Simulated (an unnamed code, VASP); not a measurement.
# Two plane-wave programs on CdS

```
Cd S
1.0
     0.00000    2.93928    2.93928
     2.93928    0.00000    2.93928
     2.93928    2.93928    0.00000
Cd S
1 1
Direct
  0.00000 0.00000 0.00000
  0.75000 0.75000 0.75000
```

Alike in both runs: functional r2SCAN; k mesh 12 × 12 × 12; occupations fermi-dirac, width 0.1 eV; no spin polarisation.

The unnamed code relaxed the structure, and its values are those at the end. VASP's run is a single point on that final structure, the one shown.

|  | VASP | unnamed code |
| --- | --- | --- |
| version | VASP 6.6.1 | unnamed code |
| potentials or method | VASP PAW PBE potentials, release 64 (Cd, S) | PAW with the unnamed code's default frozen-core files, scalar-relativistic |
| plane-wave cutoff (eV) | 520 | 500 |
| valence electrons in the cell | 18 | 26 |

|  | VASP | unnamed code | unnamed code less VASP |
| --- | --- | --- | --- |
| pressure (GPa) | 0.3 | 0.0 | -0.30 |

VASP's potentials were made for PBE, not for r2SCAN. The functional is the same, so the differences come from potentials, cutoffs and numerics. VASP's potentials hold 18 valence electrons a cell and the unnamed code's 26, so a difference there can come from the potentials and not from the codes.

Cost of the runs:

|  | unnamed code | VASP |
| --- | --- | --- |
| wall time | 21 s | not given |
| run on | 1 thread | 1 core |
| processor | Intel Xeon 6975P-C (Granite Rapids) | AMD EPYC 7R43 (Zen 3) |
| launch command | `dft run input.yaml --threads 1 --pin off --max-ram 3072MiB --backend cpu --events-out ev --progress --plain --runs-dir out` | `mpirun -np 1 vasp_std > vasp.out` |

Each time is that of a single run on a host shared with other jobs, which can slow it. The unnamed code's time covers its whole relaxation, of 3 steps. The unnamed code was a development build. These times show the scale of the cost.
